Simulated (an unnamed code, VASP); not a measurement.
**SiSO: VASP beside the unnamed code**

The input POSCAR:

```
SiSO
1.0
    2.9344764937      0.0000000000      0.0000000000
   -1.4672382468      2.5413311903      0.0000000000
    0.0000000000      0.0000000000     28.7492293624
Si O S
1 1 1
Direct
    0.3333333333      0.6666666667      0.3184609566
    0.6666666667      0.3333333333      0.3537518441
    0.6666666667      0.3333333333      0.2669428079
```

The input INCAR.step1:

```
SYSTEM = SiSO
PREC = Accurate ; ENCUT = 520
EDIFF = 1E-5 ; ISMEAR = -1
SIGMA = 0.02 ; LREAL = .False.
LASPH = .True. ; NELM = 120
ALGO = Normal ; ISIF = 2
LWAVE = .True. ; LCHARG = .False.
LDIPOL = .True. ; IDIPOL = 3
DIPOL = 0.5 0.5 0.313 ; GGA = PE
NBANDS = 15 ; GGA_COMPAT = .False.
NELMDL = -8
```

INCAR.step2

```
SYSTEM = SiSO
PREC = Accurate ; ENCUT = 520
EDIFF = 1E-6 ; ISMEAR = -1
SIGMA = 0.02 ; LREAL = .False.
LASPH = .True. ; NELM = 120
ALGO = Normal ; ISIF = 2
LWAVE = .False. ; LCHARG = .False.
LDIPOL = .True. ; IDIPOL = 3
DIPOL = 0.5 0.5 0.313 ; GGA = PE
LHFCALC = .True. ; HFSCREEN = 0.2079
PRECFOCK = Normal ; ISTART = 1
NBANDS = 15 ; GGA_COMPAT = .False.
```

The input KPOINTS:

```
regular mesh
0
Gamma
  9 9 1
  0 0 0
```

Input for the unnamed code:

```yaml
crystal:
  lattice:
    - [2.9344764937, 0.0, 0.0]
    - [-1.4672382468, 2.5413311903, 0.0]
    - [0.0, 0.0, 28.7492293624]
  atoms:
    - { symbol: Si, position: [0.3333333333, 0.6666666667, 0.3184609566] }
    - { symbol: O, position: [0.6666666667, 0.3333333333, 0.3537518441] }
    - { symbol: S, position: [0.6666666667, 0.3333333333, 0.2669428079] }
  periodic: [true, true, false]
kpoints:
  mp_grid: { grid: [9, 9, 1] }
  band_path:
    path:
      - [0.0, 0.0, 0.0]
      - [0.5, 0.0, 0.0]
      - [0.3333333333, 0.3333333333, 0.0]
      - [-0.005208, 0.0, 0.0]
    npoints: 1
hamiltonian:
  xc: hse06
scf:
  occupations: { method: fermi_dirac, width: 0.02 }
  n_extra_bands: 4
output:
  forces: true
  stress: true
  eigenvalues: true
```

Alike in both runs: task single point; functional HSE06; k mesh 9 × 9 × 1; occupations fermi-dirac, width 0.02 eV; no spin polarisation.

```csv
,VASP,unnamed code
version,VASP 6.6.1,unnamed code
potentials or method,"VASP PAW PBE potentials, release 64 (Si, O, S)","plane waves, PAW"
plane-wave cutoff (eV),520,420
valence electrons in the cell,16,16
```

```csv
,VASP,unnamed code,unnamed code less VASP
rms of the force components (eV/Å),0.114,0.107,-0.0066
```

Atom by atom the forces differ by 0.042 eV/Å (rms over components). The unnamed code's warnings: stress exchange threshold loose, stress scf threshold loose.

Run times:

- unnamed code: 201 s of wall time on 4 threads of an AMD EPYC (Zen 3), started by `dft run input.yaml --threads 4 --pin off --max-ram 5529MiB --backend cpu --events-out ev --progress --plain --runs-dir out`.

Each run was timed once on a host shared with other jobs, which can slow it. A time includes anything else that the run computed. The unnamed code was a development build. These times show the scale of the cost.
